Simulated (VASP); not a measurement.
In2Se (fluorite type):

```xyz
3
Lattice="0.0000 3.0942 3.0942 3.0942 0.0000 3.0942 3.0942 3.0942 0.0000" Properties=species:S:1:pos:R:3 pbc="T T T"
Se    0.0000    0.0000    0.0000
In    1.5471    1.5471    1.5471
In    4.6412    4.6412    4.6412
```

| Quantity | Value |
| --- | --- |
| Program | VASP 6.6.1 |
| Task | relaxation of cell and atoms |
| Functional | PBE |
| Potentials or basis | VASP PAW PBE potentials, release 64 (Se, In_d) |
| Cutoff | 600 eV |
| k mesh | 11 × 11 × 11 |
| Occupations | fermi-dirac, width 0.05 eV |
| Spin | no spin polarisation |

At the start: pressure 39.5 GPa; volume 19.75 Å³/atom.

Q: How do energy, volume and symmetry change on relaxing?

A: Over 24 steps the energy falls by 1035.6 meV/atom and the volume is 33.53 Å³/atom (+69.8 %); space group Fm-3m (No. 225, to 0.1 Å) before and after.

The path:
```
step  energy change (eV)  largest force (eV/Å)  pressure (GPa)  volume (Å³)
   1              0.0000                0.0000           39.45        59.25
   2             -3.0352                0.0000           -1.89       111.49
   3             -3.0947                0.0000            1.01        96.64
   4             -3.1064                0.0000           -0.13       101.18
   5             -3.1066                0.0000            0.07       100.19
   6             -3.1066                0.0000            0.10       100.19
   7             -3.1066                0.0000            0.10       100.19
   8             -3.1066                0.0000            0.09       100.19
   9             -3.1066                0.0000            0.09       100.19
  10             -3.1066                0.0000            0.09       100.19
  11             -3.1066                0.0000            0.09       100.19
  12             -3.1066                0.0000            0.09       100.19
  13             -3.1066                0.0000            0.09       100.19
  14             -3.1066                0.0000            0.09       100.19
  15             -3.1066                0.0000            0.09       100.19
  16             -3.1066                0.0000            0.10       100.19
  17             -3.1066                0.0000            0.10       100.19
  18             -3.1066                0.0000            0.10       100.20
  19             -3.1066                0.0000            0.12       100.20
  20             -3.1066                0.0000            0.08       100.21
  21             -3.1066                0.0000            0.08       100.24
  22             -3.1066                0.0000            0.06       100.29
  23             -3.1067                0.0000            0.04       100.39
  24             -3.1067                0.0000            0.00       100.60
```

Final structure:
```xyz
3
Lattice="0.0000 3.6913 3.6913 3.6913 0.0000 3.6913 3.6913 3.6913 0.0000" Properties=species:S:1:pos:R:3 pbc="T T T"
Se    0.0000    0.0000    0.0000
In    1.8457    1.8457    1.8457
In    5.5370    5.5370    5.5370
```

Caveat: the volume moved by over 15 % at a fixed basis, so the end points are rough.

Timing: the PBE cell relaxation behind this (3 atoms in its input) took 7.8 min (wall time) on one MPI rank of Intel Xeon Platinum 8259CL (Skylake/Cascade Lake). Launch command: `mpirun -np 1 vasp_std > vasp.out`. The host was shared with other jobs, which can slow a run.
